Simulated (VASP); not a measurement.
Set up this calculation in VASP 6.6.1, as the native input.

```yaml
Task: single point
Functional: PBE
Potentials_or_basis: VASP PAW PBE potentials, release 64 (Mn_pv, S)
Cutoff: 500 eV
k_mesh: 6 × 6 × 6
Occupations: gaussian, width 0.05 eV
Spin: collinear spin, ferromagnetic start
Starting_moments: "[5.0, 0.0] μB"
Hubbard_terms: Mn d U = 7.0 eV
Dipole_correction: no
Further_INCAR_settings: ALGO = Normal; EDIFF = 1e-06; NBANDS = 20
```

The structure of MnS lies in POSCAR:

```
MnS
1.0
    3.5687095200      0.0000000000      0.0000000000
   -1.7843547600      3.0905931100      0.0000000000
    0.0000000000      0.0000000000      3.4828836900
Mn S
1 1
Direct
    0.0000000000      0.0000000000      0.0000000000
    0.6666666667      0.3333333333      0.5000000000
```

These files were run (other wordings do the same):

INCAR

```
PREC = Accurate
ENCUT = 500
EDIFF = 1E-6
ISMEAR = 0
SIGMA = 0.05
LREAL = False
LASPH = True
NELM = 200
ALGO = Normal
ISIF = 2
LWAVE = False
LCHARG = False
ISPIN = 2
MAGMOM = 5 0
LORBIT = 11
LMAXMIX = 4
LDAU = True
LDAUTYPE = 2
LDAUL = 2 -1
LDAUU = 7 0
LDAUJ = 0 0
LDAUPRINT = 1
GGA = PE
NBANDS = 20
GGA_COMPAT = False
```

KPOINTS

```
regular mesh
0
Gamma
  6 6 6
```

Potentials or basis: VASP PAW PBE potentials, release 64 (Mn_pv, S).

Command:

```console
$ cat potpaw_PBE.64/Mn_pv/POTCAR potpaw_PBE.64/S/POTCAR > POTCAR
$ mpirun -np 1 vasp_std > vasp.out
```

Results of the run:

```yaml
Pressure: 0.5 GPa
Band_gap_on_the_k_mesh: 0.41 eV (least direct gap 0.69 eV)
Net_moment: 5.00 μB per cell
Site_moments: Mn +4.69; S +0.04 μB
Valence_electrons_inside_the_program's_atomic_spheres: Mn 11.22; S 3.76
```

Caveat: the stress differs along the axes, from -6 to 4 GPa; a cell with one magnetic atom can't hold antiferromagnetic order, which such compounds often take.

It took 63 s on 1 thread of Intel Xeon 8259CL, with other jobs on the host, peak memory 0.19 GiB.
